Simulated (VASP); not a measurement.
Set up this calculation in VASP 6.6.1, as the native input.

* Task: relaxation of cell and atoms
* Functional: LDA
* Potentials or basis: VASP PAW LDA potentials, release 64 (Si, Ni)
* Cutoff: 600 eV
* k mesh: 12 × 12 × 12
* Occupations: fermi-dirac, width 0.1 eV
* Spin: no spin polarisation
* Dipole correction: no
* Further INCAR settings: ALGO = Normal; EDIFF = 1e-07; IBRION = 2; EDIFFG = -0.002; NSW = 100; ISIF = 3

The structure of Si2Ni lies in POSCAR:

```
Si2Ni
1.0
    0.0000000000      2.7030000000      2.7030000000
    2.7030000000      0.0000000000      2.7030000000
    2.7030000000      2.7030000000      0.0000000000
Si Ni
2 1
Direct
    0.2500000000      0.2500000000      0.2500000000
    0.7500000000      0.7500000000      0.7500000000
    0.0000000000      0.0000000000      0.0000000000
```

The input as run:

INCAR

```
ALGO = Normal
EDIFF = 1E-7
EDIFFG = -0.002
ENCUT = 600
GGA = CA
GGA_COMPAT = F
IBRION = 2
ISIF = 3
ISMEAR = -1
LASPH = T
LCHARG = F
LREAL = F
LWAVE = F
NELM = 120
NELMIN = 4
NSW = 100
PREC = Accurate
SIGMA = 0.1
```

KPOINTS

```
k-points
0
Gamma
  12 12 12
```

Potentials or basis: VASP PAW LDA potentials, release 64 (Si, Ni).

Command:

```sh
$ cat potpaw_LDA.64/Si/POTCAR potpaw_LDA.64/Ni/POTCAR > POTCAR
$ mpirun -np 1 vasp_std > vasp.out
```

Results of the run:

The relaxed volume is 12.77 Å³/atom and the relaxed cell is a = 3.784 Å, b = 3.784 Å, c = 3.784 Å, α = 60.00°, β = 60.00°, γ = 60.00°. The space group after relaxing (to 0.1 Å) is Fm-3m (No. 225) and the energy gained by relaxing is 5.9 meV/atom. The ionic steps are 3, the pressure after relaxing is 0.0 GPa and the band gap on the k mesh is zero (bands 9 and 10 overlap by 2.17 eV).

It took 2.6 min on 1 thread of Intel Xeon 8481C, with other jobs on the host, peak memory 0.19 GiB.
